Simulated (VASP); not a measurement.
# Sb5O (F-43m) in VASP: notebook

The runs below take Sb5O through single point, relaxation of cell and atoms, with PBE.

Everything below comes from runs of VASP 6.6.1. Logs are shortened: lines on timing, memory, paths and dates and some standing lists are left out, and cuts for length are marked.

### 1 The cell of the first run

Symmetry: F-43m, No. 216, cubic system. Conventional cell: a = 8.408 Å, b = 8.408 Å, c = 8.408 Å, α = 90.00°, β = 90.00°, γ = 90.00°. Sb (site symmetry -43m) has 12 Sb at 3.49 Å and 4 O at 3.64 Å within 4.6 Å. Within 3.9 Å of Sb (site symmetry 3m) lie 9 Sb at 2.97 to 3.49 Å and 3 O at 3.49 Å. Within 4.6 Å of O (site symmetry -43m) lie 16 Sb at 3.49 to 3.64 Å.

The cell was generated, and may not be a known phase.

### 2 Single point, PBE

INCAR

```
PREC     = Accurate       # precision mode
ENCUT    = 520            # plane-wave cutoff, eV
EDIFF    = 1E-6           # SCF threshold, eV
ISMEAR   = 0              # smearing method
SIGMA    = 0.1            # smearing width, eV
LREAL    = False          # projectors in reciprocal space
LASPH    = True           # aspherical terms in the spheres
NELM     = 80             # most SCF steps
ALGO     = Normal         # electronic algorithm
ISIF     = 2              # what is computed and relaxed
LWAVE    = False          # write WAVECAR
LCHARG   = True           # write CHGCAR
GGA      = PE             # functional
LELF     = True           # ELF
LVHAR    = True         
NBANDS   = 24             # bands
```

KPOINTS

```
Automatic mesh
0
Gamma
  4 4 4
```

POSCAR

```
Sb5O
1.0
    0.0000000000      4.2041985000      4.2041985000
    4.2041985000      0.0000000000      4.2041985000
    4.2041985000      4.2041985000      0.0000000000
Sb O
5 1
Direct
    0.2500000000      0.2500000000      0.2500000000
    0.1250000000      0.6250000000      0.6250000000
    0.6250000000      0.6250000000      0.6250000000
    0.6250000000      0.1250000000      0.6250000000
    0.6250000000      0.6250000000      0.1250000000
    0.0000000000      0.0000000000      0.0000000000
```

Potentials or basis: VASP PAW PBE potentials, release 64 (Sb, O).

On the command line:

```
cat potpaw_PBE.64/Sb/POTCAR potpaw_PBE.64/O/POTCAR > POTCAR
mpirun -np 1 vasp_std > vasp.out
```

OUTCAR:

```text
PREC = Accurate
   ENCUT = 520
   EDIFF = 1E-6
   ISMEAR = 0
   LREAL = False
   LASPH = True
   NELM = 80
   ISIF = 2
   GGA = PE

 ion  position               nearest neighbor table
   1  0.250  0.250  0.250-   2 3.49   4 3.49   5 3.49   2 3.49   3 3.49   4 3.49   2 3.49   3 3.49
                             5 3.49   3 3.49   4 3.49   5 3.49
   2  0.125  0.625  0.625-   3 2.97   5 2.97   4 2.97   3 2.97   4 2.97   5 2.97   1 3.49   1 3.49
                             1 3.49
   3  0.625  0.625  0.625-   2 2.97   4 2.97   5 2.97   5 2.97   4 2.97   2 2.97   1 3.49   1 3.49
                             1 3.49
   4  0.625  0.125  0.625-   3 2.97   5 2.97   2 2.97   3 2.97   5 2.97   2 2.97   1 3.49   1 3.49
                             1 3.49
   5  0.625  0.625  0.125-   3 2.97   2 2.97   3 2.97   4 2.97   4 2.97   2 2.97   1 3.49   1 3.49
                             1 3.49
   6  0.000  0.000  0.000-

  LATTYP: Found a face centered cubic cell.
 ALAT       =     8.4083970000

  Lattice vectors:

 A1 = (   0.0000000000,   4.2041985000,   4.2041985000)
 A2 = (   4.2041985000,   0.0000000000,   4.2041985000)
 A3 = (   4.2041985000,   4.2041985000,   0.0000000000)

Analysis of symmetry for initial positions (statically):
=====================================================================
 Subroutine PRICEL returns:
 Original cell was already a primitive cell.

 Routine SETGRP: Setting up the symmetry group for a
 face centered cubic supercell.

 Subroutine GETGRP returns: Found 24 space group operations
 (whereof 24 operations were pure point group operations)
 out of a pool of 48 trial point group operations.

The static configuration has the point symmetry T_d .

Analysis of symmetry for dynamics (positions and initial velocities):
=====================================================================
 Subroutine PRICEL returns:
 Original cell was already a primitive cell.

 Routine SETGRP: Setting up the symmetry group for a
 face centered cubic supercell.

 Subroutine GETGRP returns: Found 24 space group operations
 (whereof 24 operations were pure point group operations)
 out of a pool of 48 trial point group operations.

The dynamic configuration has the point symmetry T_d .

 Subroutine INISYM returns: Found 24 space group operations
 (whereof 24 operations are pure point group operations),
 and found     1 'primitive' translations

----------------------------------------------------------------------------------------

                                     Primitive cell

  volume of cell :     148.6208

  direct lattice vectors                    reciprocal lattice vectors
     0.000000000  4.204198500  4.204198500    -0.118928733  0.118928733  0.118928733
     4.204198500  0.000000000  4.204198500     0.118928733 -0.118928733  0.118928733
     4.204198500  4.204198500  0.000000000     0.118928733  0.118928733 -0.118928733

  length of vectors
     5.945634538  5.945634538  5.945634538     0.205990608  0.205990608  0.205990608

  position of ions in fractional coordinates (direct lattice)
     0.250000000  0.250000000  0.250000000
     0.125000000  0.625000000  0.625000000
     0.625000000  0.625000000  0.625000000
     0.625000000  0.125000000  0.625000000
     0.625000000  0.625000000  0.125000000
     0.000000000  0.000000000  0.000000000

  ion indices of the primitive-cell ions
   primitive index   ion index
                 1           1
                 2           2
                 3           3
                 4           4
                 5           5
                 6           6

----------------------------------------------------------------------------------------

 KPOINTS: Automatic mesh

Automatic generation of k-mesh.
 Grid dimensions read from file:
 generate k-points for:    4    4    4

 Generating k-lattice:

  Cartesian coordinates                     Fractional coordinates (reciprocal lattice)
    -0.029732183  0.029732183  0.029732183     0.250000000  0.000000000  0.000000000
     0.029732183 -0.029732183  0.029732183     0.000000000  0.250000000  0.000000000
     0.029732183  0.029732183 -0.029732183     0.000000000  0.000000000  0.250000000

  Length of vectors
     0.051497652  0.051497652  0.051497652

  Shift w.r.t. Gamma in fractional coordinates (k-lattice)
     0.000000000  0.000000000  0.000000000

 Subroutine IBZKPT returns following result:
 ===========================================

 Found      8 irreducible k-points:

 Following reciprocal coordinates:
            Coordinates               Weight
  0.000000  0.000000  0.000000      1.000000
  0.250000  0.000000  0.000000      8.000000
  0.500000  0.000000  0.000000      4.000000
  0.250000  0.250000  0.000000      6.000000
  0.500000  0.250000  0.000000     24.000000
 -0.250000  0.250000  0.000000     12.000000
  0.500000  0.500000  0.000000      3.000000
 -0.250000  0.500000  0.250000      6.000000
   k-points           NKPTS =      8   k-points in BZ     NKDIM =      8   number of bands    NBANDS=     24
   number of dos      NEDOS =    301   number of ions     NIONS =      6
   total plane-waves  NPLWV = 110592
   dimension x,y,z NGX =    48 NGY =   48 NGZ =   48
   dimension x,y,z NGXF=    96 NGYF=   96 NGZF=   96
   ions per type =               5   1
   NGX,Y,Z   is equivalent  to a cutoff of  13.42, 13.42, 13.42 a.u.
   NGXF,Y,Z  is equivalent  to a cutoff of  26.84, 26.84, 26.84 a.u.
 SYSTEM =  unknown system
   PREC   = accura    normal or accurate (medium, high low for compatibility)
   ISTART =      0    job   : 0-new  1-cont  2-samecut
   ICHARG =      2    charge: 1-file 2-atom 10-const
   ISPIN  =      1    spin polarized calculation?
   LNONCOLLINEAR =      F non collinear calculations
   LSORBIT =      F    spin-orbit coupling
   LASPH  =      T    aspherical Exc in radial PAW
   ENCUT  =  520.0 eV  38.22 Ry    6.18 a.u.  11.05 11.05 11.05*2*pi/ulx,y,z
   NELM   =     80;   NELMIN=  2; NELMDL= -5     # of ELM steps
   EDIFF  = 0.1E-05   stopping-criterion for ELM
   LREAL  =      F    real-space projection
   EDIFFG = 0.1E-04   stopping-criterion for IOM
   NSW    =      0    number of steps for IOM
   IBRION =     -1    ionic relax: 0-MD 1-quasi-New 2-CG
   NFREE  =      0    steps in history (QN), initial steepest desc. (CG)
   ISIF   =      2    stress and relaxation
   ISYM   =      2    0-nonsym 1-usesym 2-fastsym
   POTIM  = 0.5000    time-step for ionic-motion
   TEBEG  =    0.0;   TEEND  =   0.0 temperature during run
   PSTRESS=    0.0 pullay stress
   NELECT =      31.0000    total number of electrons
   NUPDOWN=      -1.0000    fix difference up-down
   EMIN   =  10.00;   EMAX   =-10.00  energy-range for DOS
   EFERMI =   0.00;   METHOD = LEGACY
   ISMEAR =     0;   SIGMA  =   0.10  broadening in eV -4-tet -1-fermi 0-gaus
   EFERMI_NEDOS =   21; number of points for ismear=-14 and -15
   IALGO  =     38    algorithm
   IMIX   =      4    mixing-type and parameters
     AMIX     =   0.40;   BMIX     =  1.00
     AMIX_MAG =   1.60;   BMIX_MAG =  1.00
  volume/ion in A,a.u.               =      24.77       167.16
  Fermi-wavevector in a.u.,A,eV,Ry     =   0.970887  1.834711 12.825155  0.942622
  Thomas-Fermi vector in A             =   2.101059
   LORBIT       =      0    0 simple, 1 ext, 2 COOP (PROOUT), +10 PAW based schemes
   GGA     = PE    functional components
   LHFCALC =     F    Hartree Fock is set to
   AEXX    =    0.0000 exact exchange contribution
   IVDW    =     0    specifies the selected vdW correction
   LEPSILON=     F    determine dielectric tensor
   LRPA    =     F    only Hartree local field effects (RPA)
 non-spin polarized calculation
 Gauss-broadening in eV      SIGMA  =   0.10
  energy-cutoff  :      520.00
  volume of cell :      148.62
 maximum number of plane-waves:      4016
 NGX is ok and might be reduce to    48

 number of electron      31.0000002 magnetization

 Free energy of the ion-electron system (eV)
  ---------------------------------------------------
  ext. energy  EPLUGINS =         0.00000000
  ---------------------------------------------------
  free energy    TOTEN  =       -21.52447566 eV

  energy without entropy =      -21.48618339  energy(sigma->0) =      -21.50532952

 E-fermi :   7.1872     XC(G=0):  -9.9878

 val. band max:        7.1566587972   @ k =   0.5000   0.5000   0.0000
 cond. band min:       7.2041101422   @ k =   0.5000   0.5000   0.0000
 fundamental gap:      0.0474513450
 Fermi energy:         7.1871906551

 k-point     1 :       0.0000    0.0000    0.0000
  band No.  band energies     occupation
      1      -8.1543      2.00000
      2      -5.9333      2.00000
      3      -1.1644      2.00000
      4      -0.4434      2.00000
      5      -0.4434      2.00000
      6      -0.4434      2.00000
[... 16 lines left out ...]
     23      13.2598      0.00000
     24      13.2598      0.00000

 k-point     2 :       0.2500    0.0000    0.0000
  band No.  band energies     occupation
      1      -8.1288      2.00000
      2      -5.6583      2.00000
      3      -2.4722      2.00000
      4      -1.1945      2.00000
      5      -0.6353      2.00000
      6      -0.6353      2.00000
[... 16 lines left out ...]
     23      13.0610      0.00000
     24      13.0617      0.00000

 k-point     3 :       0.5000    0.0000    0.0000
  band No.  band energies     occupation
      1      -8.1050      2.00000
      2      -5.1650      2.00000
      3      -3.6620      2.00000
      4      -1.3987      2.00000
      5      -0.7896      2.00000
      6      -0.7896      2.00000
[... 16 lines left out ...]
     23      12.1497      0.00000
     24      12.7685      0.00000
[... 82 lines left out ...]
 k-point     7 :       0.5000    0.5000    0.0000
  band No.  band energies     occupation
      1      -8.0962      2.00000
      2      -4.3847      2.00000
      3      -4.3174      2.00000
      4      -1.9961      2.00000
      5      -1.2701      2.00000
      6      -1.2701      2.00000
[... 16 lines left out ...]
     23      12.6711      0.00000
     24      12.6711      0.00000

 k-point     8 :      -0.2500    0.5000    0.2500
  band No.  band energies     occupation
      1      -8.0952      2.00000
      2      -4.3951      2.00000
      3      -4.2283      2.00000
      4      -2.6338      2.00000
      5      -1.2582      2.00000
      6      -0.2740      2.00000
[... 16 lines left out ...]
     23      10.4983      0.00000
     24      10.6118      0.00000

------------------------ aborting loop because EDIFF is reached ----------------------------------------

  FORCE on cell =-STRESS in cart. coord.  units (eV):
  Direction    XX          YY          ZZ          XY          YZ          ZX
  --------------------------------------------------------------------------------------
  -------------------------------------------------------------------------------------
  Total        4.3741980      4.3741980      4.3741980      0.0000000      0.0000000     -0.0000000
  in kB       47.1551776     47.1551776     47.1551776      0.0000000      0.0000000     -0.0000000
  external PRESSURE =      47.1551776 kB  Pullay stress =       0.0000000 kB

 VOLUME and BASIS-vectors are now :
 -----------------------------------------------------------------------------
  energy-cutoff  :      520.00
  volume of cell :      148.62
      direct lattice vectors                 reciprocal lattice vectors
     0.000000000  4.204198500  4.204198500    -0.118928733  0.118928733  0.118928733
     4.204198500  0.000000000  4.204198500     0.118928733 -0.118928733  0.118928733
     4.204198500  4.204198500  0.000000000     0.118928733  0.118928733 -0.118928733

 POSITION                                       TOTAL-FORCE (eV/Angst)
 -----------------------------------------------------------------------------------
      2.10210      2.10210      2.10210        -0.000000     -0.000000      0.000000
      5.25525      3.15315      3.15315         0.207710     -0.207710     -0.207710
      5.25525      5.25525      5.25525         0.207710      0.207710      0.207710
      3.15315      5.25525      3.15315        -0.207710      0.207710     -0.207710
      3.15315      3.15315      5.25525        -0.207710     -0.207710      0.207710
      0.00000      0.00000      0.00000        -0.000000     -0.000000      0.000000
 -----------------------------------------------------------------------------------
    total drift:                               -0.000000     -0.000000      0.000000

  FREE ENERGIE OF THE ION-ELECTRON SYSTEM (eV)
  ---------------------------------------------------
  free  energy   TOTEN  =       -21.5244756558 eV

  energy  without entropy=      -21.4861833911  energy(sigma->0) =      -21.50532952
```

Run time: 46 s. Hardware: 1 thread of Intel Xeon 8481C, shared host; peak memory 0.32 GiB.

What came out:

```yaml
Free_energy: -21.5245 eV
Pressure: 4.7 GPa
Band_gap_on_the_k_mesh: zero (an odd number of electrons rules out a gap without spin polarisation)
```

Levels at points of the mesh, in eV from the Fermi level:
| k point | band 11 | band 12 | band 13 | band 14 | band 15 | band 16 | band 17 | band 18 | band 19 | band 20 |
| --- | --- | --- | --- | --- | --- | --- | --- | --- | --- | --- |
| (0.00, 0.00, 0.00) | -2.38 | -2.38 | -1.51 | -1.51 | -1.51 | 0.75 | 0.75 | 0.75 | 4.56 | 4.56 |
| (0.50, 0.00, 0.00) | -1.39 | -1.39 | -0.96 | -0.96 | -0.30 | 0.29 | 0.49 | 0.49 | 1.08 | 2.54 |
| (0.50, 0.50, 0.00) | -0.86 | -0.86 | -0.72 | -0.49 | -0.30 | -0.03 | -0.03 | 0.02 | 0.39 | 0.79 |

Caveat: the cell stands under pressure; spin-orbit coupling is left out, which moves the levels of the heavy elements; an odd number of electrons without spin polarisation forces a metal; a magnetic or distorted state may lie lower.

### 3 Single point, PBE

This run uses another cell than the first one, of 26.78 Å³/atom.

INCAR

```
SYSTEM = Sb5O
PREC = Accurate ; ENCUT = 520
EDIFF = 1E-6 ; ISMEAR = 0
SIGMA = 0.1 ; LREAL = .False.
LASPH = .True. ; NELM = 60
ALGO = Normal ; ISIF = 2
LWAVE = .False. ; LCHARG = .False.
GGA = PE ; NBANDS = 24
```

KPOINTS

```
regular mesh
0
Gamma
  4 4 4
  0 0 0
```

POSCAR

```
Sb5O
1.0
    0.0000000000      4.3148117305      4.3148117305
    4.3148117305      0.0000000000      4.3148117305
    4.3148117305      4.3148117305      0.0000000000
Sb O
5 1
Direct
    0.2500000000      0.2500000000      0.2500000000
    0.1172583951      0.6275805350      0.6275805350
    0.6275805350      0.6275805350      0.6275805350
    0.6275805350      0.1172583951      0.6275805350
    0.6275805350      0.6275805350      0.1172583951
    0.0000000000      0.0000000000      0.0000000000
```

Potentials or basis: VASP PAW PBE potentials, release 64 (Sb, O).

On the command line:

```
cat potpaw_PBE.64/Sb/POTCAR potpaw_PBE.64/O/POTCAR > POTCAR
mpirun -np 1 vasp_std > vasp.out
```

Wall time 72 s (1 thread of Intel Xeon 8481C, shared host); peak memory 0.32 GiB.

It converged, with:

```yaml
Free_energy: -21.7015 eV
Pressure: 0.0 GPa
Largest_force: 0.032 eV/Å
Band_gap_on_the_k_mesh: zero (an odd number of electrons rules out a gap without spin polarisation)
```

Forces in eV/Å, atoms in the order of the input:
```
Sb   0.000  0.000  0.000
Sb  -0.018  0.018  0.018
Sb  -0.018 -0.018 -0.018
Sb   0.018 -0.018  0.018
Sb   0.018  0.018 -0.018
O    0.000  0.000  0.000
```

Levels at points of the mesh, in eV from the Fermi level:
```csv
k point,band 13,band 14,band 15,band 16,band 17,band 18
"(0.00, 0.00, 0.00)",-1.32,-1.32,-1.32,0.66,0.66,0.66
"(0.50, 0.00, 0.00)",-0.83,-0.83,-0.24,-0.03,0.55,0.55
"(0.50, 0.50, 0.00)",-0.64,-0.54,-0.39,-0.07,-0.07,0.09
```

Caveat: spin-orbit coupling is left out, which moves the levels of the heavy elements; an odd number of electrons without spin polarisation forces a metal; a magnetic or distorted state may lie lower.

### 4 Relaxation of cell and atoms, PBE

INCAR

```
PREC = Accurate
ENCUT = 600
EDIFF = 1E-6
ISMEAR = 0
SIGMA = 0.1
LREAL = False
LASPH = True
NELM = 60
ALGO = Normal
ISIF = 3
LWAVE = False
LCHARG = False
GGA = PE
IBRION = 2
NSW = 90
EDIFFG = -0.04
```

KPOINTS

```
Automatic mesh
0
Gamma
  4 4 4
```

POSCAR

```
Sb5O
1.0
    0.0000000000      4.2041985000      4.2041985000
    4.2041985000      0.0000000000      4.2041985000
    4.2041985000      4.2041985000      0.0000000000
Sb O
5 1
Direct
    0.2500000000      0.2500000000      0.2500000000
    0.1250000000      0.6250000000      0.6250000000
    0.6250000000      0.6250000000      0.6250000000
    0.6250000000      0.1250000000      0.6250000000
    0.6250000000      0.6250000000      0.1250000000
    0.0000000000      0.0000000000      0.0000000000
```

On the command line:

```
cat potpaw_PBE.64/Sb/POTCAR potpaw_PBE.64/O/POTCAR > POTCAR
mpirun -np 1 vasp_std > vasp.out
```

Wall time 2.4 min (1 thread of Intel Xeon 8481C, shared host); peak memory 0.34 GiB.

The run converged. Its results:

```yaml
Free_energy: -21.6996 eV
Relaxed_volume: 26.65 Å³/atom
Relaxed_cell: a = 6.092 Å, b = 6.092 Å, c = 6.092 Å, α = 60.00°, β = 60.00°, γ = 60.00°
Space_group_after_relaxing_to_0.1_Å: F-43m (No. 216)
Energy_gained_by_relaxing: 29.1 meV/atom
Ionic_steps: 5
Pressure_after_relaxing: 0.2 GPa
Band_gap_on_the_k_mesh: zero (an odd number of electrons rules out a gap without spin polarisation)
```

The path:
| step | energy change (eV) | largest force (eV/Å) | pressure (GPa) | volume (Å³) |
| --- | --- | --- | --- | --- |
| 1 | 0.0000 | 0.3594 | 4.68 | 148.62 |
| 2 | -0.1490 | 0.1806 | -1.42 | 164.75 |
| 3 | -0.1673 | 0.1816 | -0.11 | 160.36 |
| 4 | -0.1722 | 0.1025 | 0.00 | 160.14 |
| 5 | -0.1743 | 0.0078 | 0.19 | 159.87 |

Final structure:
```
CELL_PARAMETERS angstrom
0.00000 4.30772 4.30772
4.30772 0.00000 4.30772
4.30772 4.30772 0.00000
ATOMIC_POSITIONS crystal
Sb 0.25000 0.25000 0.25000
Sb 0.11856 0.62715 0.62715
Sb 0.62715 0.62715 0.62715
Sb 0.62715 0.11856 0.62715
Sb 0.62715 0.62715 0.11856
O 0.00000 0.00000 0.00000
```

Levels at points of the mesh, in eV from the Fermi level:
| k point | band 11 | band 12 | band 13 | band 14 | band 15 | band 16 | band 17 | band 18 | band 19 |
| --- | --- | --- | --- | --- | --- | --- | --- | --- | --- |
| (0.00, 0.00, 0.00) | -2.18 | -2.18 | -1.33 | -1.33 | -1.33 | 0.66 | 0.66 | 0.66 | 4.20 |
| (0.50, 0.00, 0.00) | -1.32 | -1.30 | -0.84 | -0.84 | -0.25 | 0.00 | 0.53 | 0.53 | 1.01 |
| (0.50, 0.50, 0.00) | -0.74 | -0.74 | -0.65 | -0.55 | -0.37 | -0.06 | -0.06 | 0.12 | 0.88 |

Caveat: spin-orbit coupling is left out, which moves the levels of the heavy elements; an odd number of electrons without spin polarisation forces a metal; a magnetic or distorted state may lie lower.

### 5 Summary

| task | cell | cutoff (eV) | gap on the mesh (eV) | pressure (GPa) |
| --- | --- | --- | --- | --- |
| single point | a = 5.946 Å, angles 60.0°, 6 atoms, atomic positions A | 520 | none | 4.7 |
| single point | a = 6.102 Å, angles 60.0°, 6 atoms, atomic positions B | 520 | none | 0.0 |
| relaxation of cell and atoms | relaxed from a = 5.946 Å, angles 60.0°, 6 atoms, atomic positions A | 600 | none | 0.2 |

Alike in all rows: level PBE; potentials or basis VASP PAW PBE potentials, release 64 (Sb, O); no spin polarisation; k mesh 4 × 4 × 4; smearing gaussian 0.1 eV.

Caveats: spin-orbit coupling is left out, which moves the levels of the heavy elements; an odd number of electrons without spin polarisation forces a metal; a magnetic or distorted state may lie lower; the cell stands under pressure (at least some runs).

Absolute energies hang on the potentials; compare differences alone.

The gap in the log of VASP goes by the Fermi energy; the results here count the filled bands.